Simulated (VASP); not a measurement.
# Tm3BF in VASP: settings compared

The runs below take Tm3BF through single point, with PBE, PBE+D3(BJ).

All numbers are computed with VASP 6.6.1; they aren't measurements. Logs are shortened: lines on timing, memory, paths and dates and some standing lists are left out, and cuts for length are marked.

**1. The cell of the first run**

The typed cell holds 5 atoms: a = 4.908 Å, b = 4.908 Å, c = 5.029 Å, α = 90.00°, β = 90.00°, γ = 90.00°.

The cell was built from a structure type or drawn by symmetry, and may not be a known phase.

**2. Single point, PBE**

File INCAR:

```
SYSTEM = Tm3BF
PREC = Accurate
ENCUT = 600
EDIFF = 1E-6
ISMEAR = 0
SIGMA = 0.1
LREAL = .FALSE.
LASPH = .TRUE.
NELM = 200
ALGO = Normal
ISIF = 2
LWAVE = .FALSE.
LCHARG = .FALSE.
GGA = PE
NBANDS = 26
GGA_COMPAT = .FALSE.
LMAXMIX = 6
```

File KPOINTS:

```
Automatic mesh
0
G
  4 4 4
  0 0 0
```

File POSCAR:

```
Tm3BF
1.0
    4.9075103098      0.0000000000      0.0000000000
    0.0000000000      4.9075103098      0.0000000000
    0.0000000000      0.0000000000      5.0289791280
Tm B F
3 1 1
Direct
    0.5000000000      0.0000000000      0.3874830647
    0.5000000000      0.5000000000      0.8875035252
    0.0000000000      0.5000000000      0.3874830647
    0.5000000000      0.5000000000      0.3875984769
    0.0000000000      0.0000000000      1.3875318184
```

Potentials or basis: VASP PAW PBE potentials, release 64 (Tm_3, B, F), 4f in core.

The run is started by

```
$ cat potpaw_PBE.64/Tm_3/POTCAR potpaw_PBE.64/B/POTCAR potpaw_PBE.64/F/POTCAR > POTCAR
$ mpirun -np 1 vasp_std > vasp.out
```

OUTCAR:

```text
SYSTEM = Tm3BF
   PREC = Accurate
   ENCUT = 600
   EDIFF = 1E-6
   ISMEAR = 0
   LREAL = .FALSE.
   LASPH = .TRUE.
   NELM = 200
   ISIF = 2
   GGA = PE

 ion  position               nearest neighbor table
   1  0.500  0.000  0.387-   5 2.45   5 2.45   4 2.45   4 2.45   3 3.47   3 3.47   3 3.47   3 3.47
                             2 3.51   2 3.51   2 3.51   2 3.51
   2  0.500  0.500  0.888-   4 2.51   4 2.51   3 3.51   1 3.51   1 3.51   3 3.51   1 3.51   1 3.51
                             3 3.51   3 3.51
   3  0.000  0.500  0.387-   5 2.45   5 2.45   4 2.45   4 2.45   1 3.47   1 3.47   1 3.47   1 3.47
                             2 3.51   2 3.51   2 3.51   2 3.51
   4  0.500  0.500  0.388-   1 2.45   3 2.45   1 2.45   3 2.45   2 2.51   2 2.51
   5  0.000  0.000  0.388-   1 2.45   3 2.45   3 2.45   1 2.45

  LATTYP: Found a simple tetragonal cell.
 ALAT       =     4.9075103098
 C/A-ratio  =     1.0247516175

  Lattice vectors:

 A1 = (   4.9075103098,   0.0000000000,   0.0000000000)
 A2 = (   0.0000000000,   4.9075103098,   0.0000000000)
 A3 = (   0.0000000000,   0.0000000000,   5.0289791280)

Analysis of symmetry for initial positions (statically):
=====================================================================
 Subroutine PRICEL returns:
 Original cell was already a primitive cell.

 Routine SETGRP: Setting up the symmetry group for a
 simple tetragonal supercell.

 Subroutine GETGRP returns: Found  8 space group operations
 (whereof  8 operations were pure point group operations)
 out of a pool of 16 trial point group operations.

The static configuration has the point symmetry C_4v.

Analysis of symmetry for dynamics (positions and initial velocities):
=====================================================================
 Subroutine PRICEL returns:
 Original cell was already a primitive cell.

 Routine SETGRP: Setting up the symmetry group for a
 simple tetragonal supercell.

 Subroutine GETGRP returns: Found  8 space group operations
 (whereof  8 operations were pure point group operations)
 out of a pool of 16 trial point group operations.

The dynamic configuration has the point symmetry C_4v.

 Subroutine INISYM returns: Found  8 space group operations
 (whereof  8 operations are pure point group operations),
 and found     1 'primitive' translations

----------------------------------------------------------------------------------------

                                     Primitive cell

  volume of cell :     121.1162

  direct lattice vectors                    reciprocal lattice vectors
     4.907510310  0.000000000  0.000000000     0.203769312  0.000000000  0.000000000
     0.000000000  4.907510310  0.000000000     0.000000000  0.203769312  0.000000000
     0.000000000  0.000000000  5.028979128     0.000000000  0.000000000  0.198847514

  length of vectors
     4.907510310  4.907510310  5.028979128     0.203769312  0.203769312  0.198847514

  position of ions in fractional coordinates (direct lattice)
     0.500000000  0.000000000  0.387483065
     0.500000000  0.500000000  0.887503525
     0.000000000  0.500000000  0.387483065
     0.500000000  0.500000000  0.387598477
     0.000000000  0.000000000  0.387531818

  ion indices of the primitive-cell ions
   primitive index   ion index
                 1           1
                 2           2
                 3           3
                 4           4
                 5           5

----------------------------------------------------------------------------------------

 KPOINTS: Automatic mesh

Automatic generation of k-mesh.
 Grid dimensions read from file:
 generate k-points for:    4    4    4

 Generating k-lattice:

  Cartesian coordinates                     Fractional coordinates (reciprocal lattice)
     0.050942328  0.000000000  0.000000000     0.250000000  0.000000000  0.000000000
     0.000000000  0.050942328  0.000000000     0.000000000  0.250000000  0.000000000
     0.000000000  0.000000000  0.049711879     0.000000000  0.000000000  0.250000000

  Length of vectors
     0.050942328  0.050942328  0.049711879

  Shift w.r.t. Gamma in fractional coordinates (k-lattice)
     0.000000000  0.000000000  0.000000000

 Subroutine IBZKPT returns following result:
 ===========================================

 Found     18 irreducible k-points:

 Following reciprocal coordinates:
            Coordinates               Weight
  0.000000  0.000000  0.000000      1.000000
  0.250000  0.000000  0.000000      4.000000
  0.500000  0.000000  0.000000      2.000000
  0.250000  0.250000  0.000000      4.000000
  0.500000  0.250000  0.000000      4.000000
  0.500000  0.500000  0.000000      1.000000
[... 10 lines left out ...]
  0.500000  0.250000  0.500000      4.000000
  0.500000  0.500000  0.500000      1.000000
   k-points           NKPTS =     18   k-points in BZ     NKDIM =     18   number of bands    NBANDS=     26
   number of dos      NEDOS =    301   number of ions     NIONS =      5
   total plane-waves  NPLWV =  64000
   dimension x,y,z NGX =    40 NGY =   40 NGZ =   40
   dimension x,y,z NGXF=    80 NGYF=   80 NGZF=   80
   ions per type =               3   1   1
   NGX,Y,Z   is equivalent  to a cutoff of  13.55, 13.55, 13.22 a.u.
   NGXF,Y,Z  is equivalent  to a cutoff of  27.10, 27.10, 26.45 a.u.
 SYSTEM =  Tm3BF
   PREC   = accura    normal or accurate (medium, high low for compatibility)
   ISTART =      0    job   : 0-new  1-cont  2-samecut
   ICHARG =      2    charge: 1-file 2-atom 10-const
   ISPIN  =      1    spin polarized calculation?
   LNONCOLLINEAR =      F non collinear calculations
   LSORBIT =      F    spin-orbit coupling
   LASPH  =      T    aspherical Exc in radial PAW
   ENCUT  =  600.0 eV  44.10 Ry    6.64 a.u.   9.80  9.80 10.04*2*pi/ulx,y,z
   NELM   =    200;   NELMIN=  2; NELMDL= -5     # of ELM steps
   EDIFF  = 0.1E-05   stopping-criterion for ELM
   LREAL  =      F    real-space projection
   EDIFFG = 0.1E-04   stopping-criterion for IOM
   NSW    =      0    number of steps for IOM
   IBRION =     -1    ionic relax: 0-MD 1-quasi-New 2-CG
   NFREE  =      0    steps in history (QN), initial steepest desc. (CG)
   ISIF   =      2    stress and relaxation
   ISYM   =      2    0-nonsym 1-usesym 2-fastsym
   POTIM  = 0.5000    time-step for ionic-motion
   TEBEG  =    0.0;   TEEND  =   0.0 temperature during run
   PSTRESS=    0.0 pullay stress
   NELECT =      37.0000    total number of electrons
   NUPDOWN=      -1.0000    fix difference up-down
   EMIN   =  10.00;   EMAX   =-10.00  energy-range for DOS
   EFERMI =   0.00;   METHOD = LEGACY
   ISMEAR =     0;   SIGMA  =   0.10  broadening in eV -4-tet -1-fermi 0-gaus
   EFERMI_NEDOS =   21; number of points for ismear=-14 and -15
   IALGO  =     38    algorithm
   IMIX   =      4    mixing-type and parameters
     AMIX     =   0.40;   BMIX     =  1.00
     AMIX_MAG =   1.60;   BMIX_MAG =  1.00
  volume/ion in A,a.u.               =      24.22       163.47
  Fermi-wavevector in a.u.,A,eV,Ry     =   1.102575  2.083564 16.540204  1.215671
  Thomas-Fermi vector in A             =   2.239020
   LORBIT       =      0    0 simple, 1 ext, 2 COOP (PROOUT), +10 PAW based schemes
   GGA     = PE    functional components
   LHFCALC =     F    Hartree Fock is set to
   AEXX    =    0.0000 exact exchange contribution
   IVDW    =     0    specifies the selected vdW correction
   LEPSILON=     F    determine dielectric tensor
   LRPA    =     F    only Hartree local field effects (RPA)
 non-spin polarized calculation
 Gauss-broadening in eV      SIGMA  =   0.10
  energy-cutoff  :      600.00
  volume of cell :      121.12
 maximum number of plane-waves:      4068
 NGX is ok and might be reduce to    40
   NGX = 19   NGY = 19   NGZ = 21

 number of electron      36.9999999 magnetization

 Free energy of the ion-electron system (eV)
  ---------------------------------------------------
  ext. energy  EPLUGINS =         0.00000000
  ---------------------------------------------------
  free energy    TOTEN  =       -26.12747943 eV

  energy without entropy =      -26.10146017  energy(sigma->0) =      -26.11446980

 E-fermi :   2.4176     XC(G=0):  -9.2441

 val. band max:        2.4128492259   @ k =   0.5000   0.0000   0.5000
 cond. band min:       2.4237902176   @ k =   0.5000   0.5000   0.0000
 fundamental gap:      0.0109409918
 Fermi energy:         2.4175917289

 k-point     1 :       0.0000    0.0000    0.0000
  band No.  band energies     occupation
      1     -23.3538      2.00000
      2     -23.3538      2.00000
      3     -23.2833      2.00000
      4     -23.1754      2.00000
      5     -23.1754      2.00000
      6     -23.1346      2.00000
[... 18 lines left out ...]
     25       5.8221      0.00000
     26       5.8344      0.00000

 k-point     2 :       0.2500    0.0000    0.0000
  band No.  band energies     occupation
      1     -23.7841      2.00000
      2     -23.3235      2.00000
      3     -23.2565      2.00000
      4     -23.1961      2.00000
      5     -23.1884      2.00000
      6     -23.1454      2.00000
[... 18 lines left out ...]
     25       5.7512      0.00000
     26       5.9035      0.00000

 k-point     3 :       0.5000    0.0000    0.0000
  band No.  band energies     occupation
      1     -23.9967      2.00000
      2     -23.2790      2.00000
      3     -23.2161      2.00000
      4     -23.2147      2.00000
      5     -23.1776      2.00000
      6     -23.1690      2.00000
[... 398 lines left out ...]
 k-point    17 :       0.5000    0.2500    0.5000
  band No.  band energies     occupation
      1     -24.2213      2.00000
      2     -23.3212      2.00000
      3     -23.2771      2.00000
      4     -23.1690      2.00000
      5     -23.1442      2.00000
      6     -23.0679      2.00000
[... 18 lines left out ...]
     25       5.4403      0.00000
     26       6.4499      0.00000

 k-point    18 :       0.5000    0.5000    0.5000
  band No.  band energies     occupation
      1     -24.3835      2.00000
      2     -23.3206      2.00000
      3     -23.3206      2.00000
      4     -23.2407      2.00000
      5     -23.0753      2.00000
      6     -23.0248      2.00000
[... 18 lines left out ...]
     25       6.4410      0.00000
     26       6.4718      0.00000

------------------------ aborting loop because EDIFF is reached ----------------------------------------

  FORCE on cell =-STRESS in cart. coord.  units (eV):
  Direction    XX          YY          ZZ          XY          YZ          ZX
  --------------------------------------------------------------------------------------
  -------------------------------------------------------------------------------------
  Total        0.5920325      0.5920325      0.4727596      0.0000000     -0.0000000      0.0000000
  in kB        7.8316600      7.8316600      6.2538672      0.0000000     -0.0000000      0.0000000
  external PRESSURE =       7.3057291 kB  Pullay stress =       0.0000000 kB

 VOLUME and BASIS-vectors are now :
 -----------------------------------------------------------------------------
  energy-cutoff  :      600.00
  volume of cell :      121.12
      direct lattice vectors                 reciprocal lattice vectors
     4.907510310  0.000000000  0.000000000     0.203769312  0.000000000  0.000000000
     0.000000000  4.907510310  0.000000000     0.000000000  0.203769312  0.000000000
     0.000000000  0.000000000  5.028979128     0.000000000  0.000000000  0.198847514

 POSITION                                       TOTAL-FORCE (eV/Angst)
 -----------------------------------------------------------------------------------
      2.45376      0.00000      1.94864        -0.000000      0.000000      0.000682
      2.45376      2.45376      4.46324         0.000000     -0.000000      0.000652
      0.00000      2.45376      1.94864         0.000000      0.000000      0.000682
      2.45376      2.45376      1.94922         0.000000      0.000000     -0.001565
      0.00000      0.00000      1.94889         0.000000      0.000000     -0.000450
 -----------------------------------------------------------------------------------
    total drift:                               -0.000000      0.000000     -0.000032

  FREE ENERGIE OF THE ION-ELECTRON SYSTEM (eV)
  ---------------------------------------------------
  free  energy   TOTEN  =       -26.1274794310 eV

  energy  without entropy=      -26.1014601719  energy(sigma->0) =      -26.11446980
```

Run time: 33 s. Hardware: 1 thread of Intel Xeon 6975P-C (Granite Rapids), shared host; peak memory 0.27 GiB.

What came out:

| Quantity | Value |
| --- | --- |
| Free energy | -26.1275 eV |
| Pressure | 0.7 GPa |
| Band gap on the k mesh | zero (an odd number of electrons rules out a gap without spin polarisation) |

Caveat: spin-orbit coupling is left out, which moves the levels of the heavy elements; the 4f electrons are frozen in the core, so they carry no moment and show no levels; an odd number of electrons without spin polarisation forces a metal; a magnetic or distorted state may lie lower; the run has no spin polarisation.

(Continued in part 2 of 2.)
